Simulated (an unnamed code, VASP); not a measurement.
WC in VASP and in the unnamed code

Contents of INCAR:

```
SYSTEM = WC
ALGO = Normal
EDIFF = 1E-6
ENCUT = 520
GGA = CA
ISIF = 2
ISMEAR = 0
LASPH = .True.
LCHARG = .False.
LREAL = .False.
LWAVE = .False.
NBANDS = 16
NELM = 100
PREC = Accurate
SIGMA = 0.1
```

Contents of KPOINTS:

```
k-points
0
Gamma
  9 9 6
  0 0 0
```

The input POSCAR:

```
WC
1.0
    2.8820700000      0.0000000000      0.0000000000
   -1.4410350000      2.4959458400      0.0000000000
    0.0000000000      0.0000000000      2.8238700000
W C
1 1
Direct
    0.0000000000      0.0000000000      0.0000000000
    0.6666666700      0.3333333300      0.5000000000
```

Input for the unnamed code:

```yaml
crystal:
  lattice:
    - [2.88207, 0.0, 0.0]
    - [-1.441035, 2.49594584, 0.0]
    - [0.0, 0.0, 2.82387]
  atoms:
    - { symbol: W, position: [0.0, 0.0, 0.0] }
    - { symbol: C, position: [0.66666667, 0.33333333, 0.5] }
basis:
  ecutwfc: 420
kpoints:
  mp_grid: { grid: [9, 9, 6] }
hamiltonian:
  xc: lda
  pseudopotentials: { kind: paw, paw: { folder: soft_1 } }
scf:
  occupations: { method: gaussian, width: 0.1 }
output:
  forces: true
  stress: true
  eigenvalues: true
```

Alike in both runs: task single point; functional LDA; k mesh 9 × 9 × 6; occupations gaussian, width 0.1 eV; no spin polarisation.

|  | VASP | unnamed code |
| --- | --- | --- |
| version | VASP 6.6.1 | unnamed code |
| potentials or method | VASP PAW LDA potentials, release 64 (W_sv, C), cutoff 520 eV | scalar-relativistic, plane waves, PAW |
| valence electrons in the cell | 18 | 18 |

```csv
,VASP,unnamed code,unnamed code less VASP
gap on the k mesh at the Fermi level (eV),none,none,-
pressure (GPa),1.4,-1.1,-2.51
"traceless stress, the component that is largest in VASP (GPa)",-3.57,-3.79,-0.222
```

LDA's correlation is that of Perdew and Zunger in VASP and of Perdew and Wang (1992) in the unnamed code. A gap of «none» marks a metal or a gap that the smearing closes.

The k mesh is coarse, so the values compare programs but aren't converged. Spin-orbit coupling is off throughout.

Time and hardware:

|  | VASP | unnamed code |
| --- | --- | --- |
| wall time | not given | 0.68 s |
| run on | 1 core | 4 threads |
| processor | Intel Xeon 6975P-C (Granite Rapids) | Arm Neoverse V1 |
| launch command | `mpirun -np 1 vasp_std > vasp.out` | `dft run input.yaml --threads 4 --pin off --max-ram 10240MiB --backend cpu --events-out ev --progress --plain --runs-dir out` |

Each run was timed once on a host shared with other jobs, which can slow it. A time includes anything else that the run computed. The unnamed code was a development build.
